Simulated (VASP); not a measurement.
# Hf4Si3O16 (a cell with a defect) (vacancy hop of Si) in VASP: a series of runs

The runs below take Hf4Si3O16 (a cell with a defect) (vacancy hop of Si) through single point, with PBE.

Everything below comes from runs of VASP 6.6.1. Logs are shortened: lines on timing, memory, paths and dates and some standing lists are left out, and cuts for length are marked.

## 1. The cell of the first run

The cell holds a defect, 23 atoms: a = 6.645 Å, b = 6.645 Å, c = 6.014 Å, α = 90.00°, β = 90.00°, γ = 90.00°.

## 2. Single point, PBE

Contents of INCAR:

```
PREC = Accurate
ENCUT = 520
EDIFF = 1E-6
ISMEAR = -1
SIGMA = 0.01
LREAL = F
LASPH = T
NELM = 120
ALGO = Normal
ISIF = 2
LWAVE = F
LCHARG = F
GGA = PE
NELECT = 152.0
NBANDS = 91
GGA_COMPAT = F
```

Contents of KPOINTS:

```
Automatic mesh
0
Gamma
  1 1 1
```

Contents of POSCAR:

```
Hf4Si3O16
1.0
    6.6453439200      0.0000000000      0.0000000000
    0.0000000000      6.6453439200      0.0000000000
    0.0000000000      0.0000000000      6.0143162900
Hf Si O
4 3 16
Direct
    0.0084415496     -0.0029364921     -0.0142287163
    0.4650996302      0.5099052872      0.5425645814
    0.0326130600      0.4992838655      0.3371320865
    0.5097921253      0.0086260396      0.7139577955
   -0.1506998000      0.4978752100      0.8777968676
    0.5071513289      0.0051017676      0.2268435736
    0.0067227521      0.0015431857      0.4881194900
    0.0175709491      0.8165771502      0.3172186011
    0.5232599007      0.2938991606      0.8093940799
    0.1816352945      0.4804252479      0.6246686770
    0.7007968370     -0.0057322842      0.0677619833
    0.3100215767      0.0129364260      0.0706407810
    0.7909879554      0.5101510232      0.6083745556
   -0.0039862497      0.1849359514      0.3153133139
    0.4931323404      0.7183930670      0.8018773486
    0.3046949901      0.5036746089      0.2339509484
    0.8150529251     -0.0110039452      0.6445025192
   -0.0151131380      0.7079770523      0.8957977499
    0.5141687234      0.1902044522      0.4005363010
   -0.0294490402      0.2826755128      0.8925388591
    0.5035924461      0.8188649174      0.3983137708
    0.1938617497      0.0107433115      0.6552510393
    0.7666480563      0.5048873377      0.1351728045
```

Potentials or basis: VASP PAW PBE potentials, release 64 (Hf_pv, Si, O).

On the command line:

```sh
$ cat potpaw_PBE.64/Hf_pv/POTCAR potpaw_PBE.64/Si/POTCAR potpaw_PBE.64/O/POTCAR > POTCAR
$ mpirun -np 1 vasp_gam > vasp.out
```

OUTCAR:

```text
PREC = Accurate
   ENCUT = 520
   EDIFF = 1E-6
   ISMEAR = -1
   LREAL = F
   LASPH = T
   NELM = 120
   ISIF = 2
   GGA = PE
   NELECT = 152.0

 ion  position               nearest neighbor table
   1  0.008  0.997  0.986-  20 2.00  18 2.00  12 2.07  11 2.10   8 2.33  22 2.34  14 2.34  17 2.42
                             7 2.99   7 3.02   4 3.70   4 3.71
   2  0.465  0.510  0.543-  10 1.96  15 2.09  16 2.14   9 2.19  13 2.20  21 2.24  19 2.31   3 3.13
                             5 3.25   4 3.48   4 3.50
   3  0.033  0.499  0.337-  16 1.91  10 2.00  14 2.11   8 2.11  23 2.14  13 2.29   5 3.02   2 3.13
                             7 3.43   7 3.46   5 3.47
   4  0.510  0.009  0.714-   9 1.98  15 2.00  17 2.08  22 2.13  19 2.24  21 2.28  11 2.48  12 2.52
                             6 2.93   6 3.08   2 3.48   2 3.50   1 3.70   1 3.71
   5  0.849  0.498  0.878-  23 1.64  20 1.64  18 1.67  13 1.67   3 3.02   2 3.25   3 3.47
   6  0.507  0.005  0.227-  11 1.61  21 1.61  12 1.61  19 1.61   4 2.93   4 3.08
   7  0.007  0.002  0.488-  17 1.59  22 1.60  14 1.60   8 1.60   1 2.99   1 3.02   3 3.43   3 3.46

   8  0.018  0.817  0.317-   7 1.60   3 2.11   1 2.33
   9  0.523  0.294  0.809-   4 1.98   2 2.19
  10  0.182  0.480  0.625-   2 1.96   3 2.00
  11  0.701  0.994  0.068-   6 1.61   1 2.10   4 2.48
  12  0.310  0.013  0.071-   6 1.61   1 2.07   4 2.52
  13  0.791  0.510  0.608-   5 1.67   2 2.20   3 2.29
  14  0.996  0.185  0.315-   7 1.60   3 2.11   1 2.34
  15  0.493  0.718  0.802-   4 2.00   2 2.09
  16  0.305  0.504  0.234-   3 1.91   2 2.14
  17  0.815  0.989  0.645-   7 1.59   4 2.08   1 2.42
  18  0.985  0.708  0.896-   5 1.67   1 2.00
  19  0.514  0.190  0.401-   6 1.61   4 2.24   2 2.31
  20  0.971  0.283  0.893-   5 1.64   1 2.00
  21  0.504  0.819  0.398-   6 1.61   2 2.24   4 2.28
  22  0.194  0.011  0.655-   7 1.60   4 2.13   1 2.34
  23  0.767  0.505  0.135-   5 1.64   3 2.14

  LATTYP: Found a simple tetragonal cell.
 ALAT       =     6.6453439200
 C/A-ratio  =     0.9050421411

  Lattice vectors:

 A1 = (   6.6453439200,   0.0000000000,   0.0000000000)
 A2 = (   0.0000000000,   6.6453439200,   0.0000000000)
 A3 = (   0.0000000000,   0.0000000000,   6.0143162900)

Analysis of symmetry for initial positions (statically):
=====================================================================
 Subroutine PRICEL returns:
 Original cell was already a primitive cell.

 Routine SETGRP: Setting up the symmetry group for a
 simple tetragonal supercell.

 Subroutine GETGRP returns: Found  1 space group operations
 (whereof  1 operations were pure point group operations)
 out of a pool of 16 trial point group operations.

The static configuration has the point symmetry C_1 .

Analysis of symmetry for dynamics (positions and initial velocities):
=====================================================================
 Subroutine PRICEL returns:
 Original cell was already a primitive cell.

 Routine SETGRP: Setting up the symmetry group for a
 simple tetragonal supercell.

 Subroutine GETGRP returns: Found  1 space group operations
 (whereof  1 operations were pure point group operations)
 out of a pool of 16 trial point group operations.

The dynamic configuration has the point symmetry C_1 .

 Subroutine INISYM returns: Found  1 space group operations
 (whereof  1 operations are pure point group operations),
 and found     1 'primitive' translations

----------------------------------------------------------------------------------------

                                     Primitive cell

  volume of cell :     265.5958

  direct lattice vectors                    reciprocal lattice vectors
     6.645343920  0.000000000  0.000000000     0.150481301  0.000000000  0.000000000
     0.000000000  6.645343920  0.000000000     0.000000000  0.150481301  0.000000000
     0.000000000  0.000000000  6.014316290     0.000000000  0.000000000  0.166269939

  length of vectors
     6.645343920  6.645343920  6.014316290     0.150481301  0.150481301  0.166269939

  position of ions in fractional coordinates (direct lattice)
     0.008441550  0.997063508  0.985771284
     0.465099630  0.509905287  0.542564581
     0.032613060  0.499283865  0.337132086
     0.509792125  0.008626040  0.713957796
     0.849300200  0.497875210  0.877796868
     0.507151329  0.005101768  0.226843574
[... 15 lines left out ...]
     0.193861750  0.010743312  0.655251039
     0.766648056  0.504887338  0.135172805

  ion indices of the primitive-cell ions
   primitive index   ion index
                 1           1
                 2           2
                 3           3
                 4           4
                 5           5
                 6           6
[... 15 lines left out ...]
                22          22
                23          23

----------------------------------------------------------------------------------------

 KPOINTS: Automatic mesh

Automatic generation of k-mesh.
[... 31 lines left out ...]
   NGXF,Y,Z  is equivalent  to a cutoff of  25.02, 25.02, 26.54 a.u.
 SYSTEM =  unknown system
   PREC   = accura    normal or accurate (medium, high low for compatibility)
   ISTART =      0    job   : 0-new  1-cont  2-samecut
   ICHARG =      2    charge: 1-file 2-atom 10-const
   ISPIN  =      1    spin polarized calculation?
   LNONCOLLINEAR =      F non collinear calculations
   LSORBIT =      F    spin-orbit coupling
   LASPH  =      T    aspherical Exc in radial PAW
   ENCUT  =  520.0 eV  38.22 Ry    6.18 a.u.  12.36 12.36 11.18*2*pi/ulx,y,z
   NELM   =    120;   NELMIN=  2; NELMDL= -5     # of ELM steps
   EDIFF  = 0.1E-05   stopping-criterion for ELM
   LREAL  =      F    real-space projection
   EDIFFG = 0.1E-04   stopping-criterion for IOM
   NSW    =      0    number of steps for IOM
   IBRION =     -1    ionic relax: 0-MD 1-quasi-New 2-CG
   NFREE  =      0    steps in history (QN), initial steepest desc. (CG)
   ISIF   =      2    stress and relaxation
   ISYM   =      2    0-nonsym 1-usesym 2-fastsym
   POTIM  = 0.5000    time-step for ionic-motion
   TEBEG  =    0.0;   TEEND  =   0.0 temperature during run
   PSTRESS=    0.0 pullay stress
   NELECT =     152.0000    total number of electrons
   NUPDOWN=      -1.0000    fix difference up-down
   EMIN   =  10.00;   EMAX   =-10.00  energy-range for DOS
   EFERMI =   0.00;   METHOD = LEGACY
   ISMEAR =    -1;   SIGMA  =   0.01  broadening in eV -4-tet -1-fermi 0-gaus
   EFERMI_NEDOS =   21; number of points for ismear=-14 and -15
   IALGO  =     38    algorithm
   IMIX   =      4    mixing-type and parameters
     AMIX     =   0.40;   BMIX     =  1.00
     AMIX_MAG =   1.60;   BMIX_MAG =  1.00
  volume/ion in A,a.u.               =      11.55        77.93
  Fermi-wavevector in a.u.,A,eV,Ry     =   1.359197  2.568509 25.135615  1.847416
  Thomas-Fermi vector in A             =   2.485965
   LORBIT       =      0    0 simple, 1 ext, 2 COOP (PROOUT), +10 PAW based schemes
   GGA     = PE    functional components
   LHFCALC =     F    Hartree Fock is set to
   AEXX    =    0.0000 exact exchange contribution
   IVDW    =     0    specifies the selected vdW correction
   LEPSILON=     F    determine dielectric tensor
   LRPA    =     F    only Hartree local field effects (RPA)
 non-spin polarized calculation
  energy-cutoff  :      520.00
  volume of cell :      265.60
 maximum number of plane-waves:      3592
 NGX is ok and might be reduce to    50
   NGX = 25   NGY = 25   NGZ = 23

 number of electron     152.0000006 magnetization

 Free energy of the ion-electron system (eV)
  ---------------------------------------------------
  ext. energy  EPLUGINS =         0.00000000
  ---------------------------------------------------
  free energy    TOTEN  =      -181.89741834 eV

  energy without entropy =     -181.89741834  energy(sigma->0) =     -181.89741834

 E-fermi :   3.7546     XC(G=0): -10.8370

 val. band max:        3.4887887824   @ k =   0.0000   0.0000   0.0000
 cond. band min:       7.7022297757   @ k =   0.0000   0.0000   0.0000
 fundamental gap:      4.2134409933
 Fermi energy:         3.7545612315

 k-point     1 :       0.0000    0.0000    0.0000
  band No.  band energies     occupation
      1     -27.6072      2.00000
      2     -27.5768      2.00000
      3     -27.4717      2.00000
      4     -26.9143      2.00000
      5     -26.8633      2.00000
      6     -26.8559      2.00000
[... 80 lines left out ...]
     87       8.9562      0.00000
     88       9.1487      0.00000
 [bands above 88 left out]

------------------------ aborting loop because EDIFF is reached ----------------------------------------

  FORCE on cell =-STRESS in cart. coord.  units (eV):
  Direction    XX          YY          ZZ          XY          YZ          ZX
  --------------------------------------------------------------------------------------
  -------------------------------------------------------------------------------------
  Total       41.5411468     39.1680350     49.2611226     -0.5430303     -0.4217403     -4.2239576
  in kB      250.5923889    236.2768536    297.1622915     -3.2757702     -2.5441021    -25.4805584
  external PRESSURE =     261.3438447 kB  Pullay stress =       0.0000000 kB

 VOLUME and BASIS-vectors are now :
 -----------------------------------------------------------------------------
  energy-cutoff  :      520.00
  volume of cell :      265.60
      direct lattice vectors                 reciprocal lattice vectors
     6.645343920  0.000000000  0.000000000     0.150481301  0.000000000  0.000000000
     0.000000000  6.645343920  0.000000000     0.000000000  0.150481301  0.000000000
     0.000000000  0.000000000  6.014316290     0.000000000  0.000000000  0.166269939

 POSITION                                       TOTAL-FORCE (eV/Angst)
 -----------------------------------------------------------------------------------
      0.05610      6.62583      5.92874        -0.022473      0.009455     -0.016722
      3.09075      3.38850      3.26316        -0.030056      0.025363      0.051264
      0.21672      3.31791      2.02762        -0.002316     -0.001182      0.047377
      3.38774      0.05732      4.29397         0.015314     -0.001171     -0.040275
      5.64389      3.30855      5.27935         0.013472     -0.007413     -0.039482
      3.37020      0.03390      1.36431        -0.018821      0.001268     -0.020171
[... 15 lines left out ...]
      1.28828      0.07139      3.94089         0.144345     -0.004146      0.112407
      5.09464      3.35515      0.81297         0.064369      0.004553      0.142488
 -----------------------------------------------------------------------------------
    total drift:                                0.001192     -0.001176      0.000354

  FREE ENERGIE OF THE ION-ELECTRON SYSTEM (eV)
  ---------------------------------------------------
  free  energy   TOTEN  =      -181.8974183370 eV

  energy  without entropy=     -181.8974183370  energy(sigma->0) =     -181.89741834
```

Wall time 31 s (1 thread of AMD EPYC 7R43 (Zen 3), shared host); peak memory 0.28 GiB.

What came out:

```
Free energy   : -181.8974 eV
Largest force : 0.211 eV/Å
```

Forces on the atoms (eV/Å):
```
Hf  -0.022  0.009 -0.017
Hf  -0.030  0.025  0.051
Hf  -0.002 -0.001  0.047
Hf   0.015 -0.001 -0.040
Si   0.013 -0.007 -0.039
Si  -0.019  0.001 -0.020
Si   0.003  0.000  0.018
O    0.009 -0.143 -0.087
O   -0.014 -0.079 -0.111
O    0.065  0.020 -0.160
O    0.159  0.002 -0.096
O   -0.155 -0.009 -0.098
O   -0.074  0.004 -0.131
O    0.026  0.143 -0.085
O    0.000  0.051 -0.129
O   -0.060  0.002  0.132
O   -0.172  0.014  0.108
O    0.029  0.191  0.055
O   -0.016  0.071  0.145
O    0.039 -0.198  0.062
O   -0.003 -0.095  0.140
O    0.144 -0.004  0.112
O    0.064  0.005  0.142
```

Caveat: the k points lie up to 1.04 Å⁻¹ apart; the cell carries a net charge on a neutralising background, which shifts energy and pressure; the cell is charged against a uniform background, so pressure and absolute levels hang on convention; spin-orbit coupling is left out, which moves the levels of the heavy elements.

## 3. Single point, PBE

Contents of INCAR:

```
SYSTEM = Hf4Si3O16
PREC = Accurate
ENCUT = 520
EDIFF = 1E-6
ISMEAR = -1
SIGMA = 0.01
LREAL = .FALSE.
LASPH = .TRUE.
NELM = 120
ALGO = Normal
ISIF = 2
LWAVE = .FALSE.
LCHARG = .TRUE.
GGA = PE
LELF = .TRUE.
LVHAR = .TRUE.
NBANDS = 91
NELECT = 152.0
GGA_COMPAT = .FALSE.
```

Contents of KPOINTS:

```
Automatic mesh
0
G
  1 1 1
  0 0 0
```

Contents of POSCAR:

```
Hf4Si3O16
1.0
    6.6453439200      0.0000000000      0.0000000000
    0.0000000000      6.6453439200      0.0000000000
    0.0000000000      0.0000000000      6.0143162900
Hf Si O
4 3 16
Direct
    0.0032022421      0.0079878484      0.0294384252
    0.4791818209      0.4996263609      0.4061422583
    0.0463079118      0.5093676175      0.2018412304
    0.5043984240     -0.0021980804      0.7579333677
   -0.3365386392      0.4980434481      0.8656535089
    0.5058138511      0.0014262618      0.2557348044
    0.0055199551      0.0045926893      0.5166874920
    0.0074873476      0.8184167841      0.3451092194
    0.5395854666      0.2839597202      0.8505231107
    0.2073384036      0.5046154180      0.5100137492
    0.6977563623     -0.0067143252      0.0996429139
    0.3187518999      0.0074902068      0.0882319742
    0.7455025744      0.5035399281      0.6079740113
    0.0012966974      0.1898735438      0.3431971151
    0.5302872270      0.7093714120      0.8490872036
    0.3299246851      0.4844561905      0.1185335067
    0.8111295766     -0.0033054723      0.6745782570
    0.0139219281      0.7175678276      0.9410875197
    0.5118606412      0.1849609313      0.4285825480
   -0.0089593557      0.2931280944      0.9339593612
    0.4982720292      0.8163923591      0.4267105148
    0.2021680166      0.0094294593      0.6738328689
    0.7211700489      0.5068306532      0.1355565555
```

Potentials or basis: VASP PAW PBE potentials, release 64 (Hf_pv, Si, O).

On the command line:

```sh
$ cat potpaw_PBE.64/Hf_pv/POTCAR potpaw_PBE.64/Si/POTCAR potpaw_PBE.64/O/POTCAR > POTCAR
$ mpirun -np 1 vasp_gam > vasp.out
```

It took 32 s on 1 thread of AMD EPYC 7R43 (Zen 3), shared host; peak memory 0.28 GiB.

Results (log left out):

| Item | Value |
| --- | --- |
| Free energy | -181.8987 eV |
| Largest force | 0.205 eV/Å |

Forces in eV/Å, atoms in the order of the input:
```
Hf  -0.011 -0.005  0.037
Hf   0.007 -0.003 -0.037
Hf   0.031  0.018 -0.040
Hf   0.018  0.008  0.015
Si   0.010 -0.010  0.038
Si  -0.015  0.003 -0.026
Si   0.030  0.003  0.021
O    0.009 -0.099 -0.143
O   -0.031 -0.193 -0.060
O    0.062  0.002 -0.135
O    0.174  0.006 -0.103
O   -0.139  0.000 -0.108
O   -0.072  0.004 -0.152
O    0.011  0.079 -0.147
O   -0.028  0.188 -0.057
O   -0.072  0.018  0.159
O   -0.164 -0.002  0.099
O   -0.002  0.056  0.126
O   -0.016  0.145  0.082
O    0.006 -0.073  0.110
O   -0.017 -0.146  0.086
O    0.148 -0.002  0.100
O    0.062  0.005  0.137
```

Levels at points of the mesh, in eV from the Fermi level:
| k point | band 73 | band 74 | band 75 | band 76 | band 77 | band 78 | band 79 | band 80 |
| --- | --- | --- | --- | --- | --- | --- | --- | --- |
| (0.00, 0.00, 0.00) | -0.85 | -0.82 | -0.42 | -0.25 | 3.97 | 4.17 | 4.24 | 4.34 |

Caveat: the k points lie up to 1.04 Å⁻¹ apart; the cell carries a net charge on a neutralising background, which shifts energy and pressure; the cell is charged against a uniform background, so pressure and absolute levels hang on convention; spin-orbit coupling is left out, which moves the levels of the heavy elements.

## 4. Single point, PBE

Contents of INCAR:

```
SYSTEM = Hf4Si3O16
ALGO = Normal
EDIFF = 1E-6
ENCUT = 520
GGA = PE
GGA_COMPAT = .False.
ISIF = 2
ISMEAR = -1
LASPH = .True.
LCHARG = .False.
LREAL = .False.
LWAVE = .False.
NBANDS = 91
NELECT = 152.0
NELM = 120
PREC = Accurate
SIGMA = 0.01
```

Contents of KPOINTS:

```
k-points
0
Gamma
  1 1 1
  0 0 0
```

Contents of POSCAR:

```
Hf4Si3O16
1.0
    6.6453439200      0.0000000000      0.0000000000
    0.0000000000      6.6453439200      0.0000000000
    0.0000000000      0.0000000000      6.0143162900
Hf Si O
4 3 16
Direct
   -0.0060702652      0.0016425034      0.0261230026
    0.5035409815      0.5018047283      0.4357827014
    0.0694900077      0.5016805812      0.1679083625
    0.5026976843      0.0017072104      0.7383805217
   -0.4272463599      0.5016304709      0.9206231819
    0.5063737920      0.0016954728      0.2496721036
   -0.0018260906      0.0017505490      0.5041386009
   -0.0307814016      0.8133457147      0.3376844353
    0.4823539667      0.2772718797      0.8474920098
    0.2155594981      0.5017686128      0.4838874212
    0.6800891052      0.0016346784      0.0659504723
    0.2960915227      0.0014306257      0.1309344175
    0.7127465571      0.5014015889      0.6782669556
   -0.0307588294      0.1901429054      0.3376781170
    0.4826052705      0.7259768731      0.8470274516
    0.3722376193      0.5019692043      0.1170866257
    0.8250186997      0.0018613032      0.6956516416
    0.0552233270      0.7199839553      0.9402659799
    0.5376400444      0.1875319043      0.4180553331
    0.0555670262      0.2833001606      0.9404354090
    0.5380150438      0.8159944866      0.4181745486
    0.2118632259      0.0016629689      0.6286107710
    0.7296400395      0.5015964621      0.1384972056
```

On the command line:

```sh
$ cat potpaw_PBE.64/Hf_pv/POTCAR potpaw_PBE.64/Si/POTCAR potpaw_PBE.64/O/POTCAR > POTCAR
$ mpirun -np 1 vasp_gam > vasp.out
```

It took 30 s on 1 thread of AMD EPYC 7R43 (Zen 3), shared host; peak memory 0.28 GiB.

Results (log left out):

```yaml
Free_energy: -182.4524 eV
Largest_force: 0.214 eV/Å
```

Forces on the atoms (eV/Å):
```
Hf   0.027  0.000  0.028
Hf   0.004  0.000 -0.061
Hf   0.049 -0.001 -0.058
Hf  -0.011  0.001  0.013
Si  -0.022 -0.001  0.026
Si   0.017  0.000  0.002
Si   0.009  0.000  0.036
O    0.018 -0.071 -0.139
O    0.015 -0.171 -0.080
O    0.060 -0.001 -0.119
O    0.139  0.002 -0.119
O   -0.195  0.000 -0.088
O   -0.077  0.001 -0.129
O    0.020  0.070 -0.139
O    0.012  0.172 -0.080
O   -0.099  0.000  0.148
O   -0.106  0.000  0.114
O   -0.030  0.039  0.137
O   -0.026  0.140  0.104
O   -0.031 -0.037  0.134
O   -0.027 -0.143  0.103
O    0.176  0.000  0.078
O    0.077  0.001  0.088
```

Levels at points of the mesh, in eV from the Fermi level:
| k point | band 72 | band 73 | band 74 | band 75 | band 76 | band 77 | band 78 | band 79 | band 80 | band 81 |
| --- | --- | --- | --- | --- | --- | --- | --- | --- | --- | --- |
| (0.00, 0.00, 0.00) | -1.11 | -1.03 | -0.60 | -0.56 | -0.31 | 4.23 | 4.33 | 4.34 | 4.65 | 4.68 |

Caveat: the k points lie up to 1.04 Å⁻¹ apart; the cell carries a net charge on a neutralising background, which shifts energy and pressure; the cell is charged against a uniform background, so pressure and absolute levels hang on convention; spin-orbit coupling is left out, which moves the levels of the heavy elements.
